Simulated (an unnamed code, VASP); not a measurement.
# Two plane-wave programs on KTaO3

Contents of POSCAR:

```
KTaO3
1.0
    3.9909476257      0.1036609773      0.1036609773
    0.1036609773      3.9909476257      0.1036609773
    0.1036609773      0.1036609773      3.9909476257
K Ta O
1 1 3
Direct
    0.5000000000      0.5000000000      0.5000000000
    0.0000000000      0.0000000000      0.0000000000
    0.5000000000      0.0000000000      0.0000000000
    0.0000000000      0.5000000000      0.0000000000
    0.0000000000      0.0000000000      0.5000000000
```

Contents of INCAR.step1:

```
SYSTEM = KTaO3
  ALGO = Normal
  EDIFF = 1E-4
  ENCUT = 520
  GGA = PE
  ISMEAR = 0
  LASPH = .TRUE.
  LCHARG = .FALSE.
  LREAL = .FALSE.
  LWAVE = .TRUE.
  NBANDS = 27
  NELM = 100
  PREC = Accurate
  SIGMA = 0.05
```

Contents of INCAR.step2:

```
SYSTEM = KTaO3
  ALGO = Normal
  EDIFF = 1E-7
  ENCUT = 520
  ISIF = 2
  ISMEAR = 0
  ISTART = 1
  LASPH = .TRUE.
  LCHARG = .FALSE.
  LMIXTAU = .TRUE.
  LREAL = .FALSE.
  LWAVE = .FALSE.
  METAGGA = R2SCAN
  NBANDS = 27
  NELM = 100
  PREC = Accurate
  SIGMA = 0.05
```

KPOINTS

```
k-points
0
G
  6 6 6
  0 0 0
```

Input for the unnamed code:

```yaml
crystal:
  lattice:
    - [3.9909476257, 0.1036609773, 0.1036609773]
    - [0.1036609773, 3.9909476257, 0.1036609773]
    - [0.1036609773, 0.1036609773, 3.9909476257]
  atoms:
    - { symbol: K, position: [0.5, 0.5, 0.5] }
    - { symbol: Ta, position: [0.0, 0.0, 0.0] }
    - { symbol: O, position: [0.5, 0.0, 0.0] }
    - { symbol: O, position: [0.0, 0.5, 0.0] }
    - { symbol: O, position: [0.0, 0.0, 0.5] }
basis:
  ecutwfc: 500
kpoints:
  mp_grid: { grid: [6, 6, 6] }
hamiltonian:
  xc: r2scan
scf:
  occupations: { method: gaussian, width: 0.05 }
output:
  forces: true
  stress: true
  eigenvalues: true
```

Alike in both runs: task single point; functional r2SCAN; k mesh 6 × 6 × 6; occupations gaussian, width 0.05 eV; no spin polarisation.

```csv
,VASP,unnamed code
version,VASP 6.6.1,unnamed code
potentials or method,"VASP PAW PBE potentials, release 64 (K_sv, Ta_pv, O)","scalar-relativistic, plane waves, PAW"
plane-wave cutoff (eV),520,500
valence electrons in the cell,38,40
```

The unnamed code gave:

| Item | Value |
| --- | --- |
| gap on the k mesh at the Fermi level (eV) | 2.45 |
| least direct gap on the mesh (eV) | 2.97 |
| pressure (GPa) | 0.2 |
| traceless stress, the component that is largest in VASP (GPa) | -5.57 |

Q: Estimate VASP's values.

A: gap on the k mesh at the Fermi level (eV): 2.42; least direct gap on the mesh (eV): 2.95; pressure (GPa): 1.1; traceless stress, the component that is largest in VASP (GPa): -5.57.

VASP's potentials were made for PBE, not for r2SCAN. VASP's potentials hold 38 valence electrons a cell and the unnamed code's 40, so a difference there can come from the potentials and not from the codes.

Spin-orbit coupling is off throughout.

Run times:

- unnamed code: 4.4 s of wall time on 1 thread of a virtual AMD Turin (Zen 5), started by `dft run input.yaml --threads 1 --pin off --max-ram 2560MiB --backend cpu --events-out ev --progress --plain --runs-dir out`.

Each time is that of a single run on a shared host, so it is rough. A run may also have computed things that aren't shown. The unnamed code was a development build. These times show the scale of the cost.
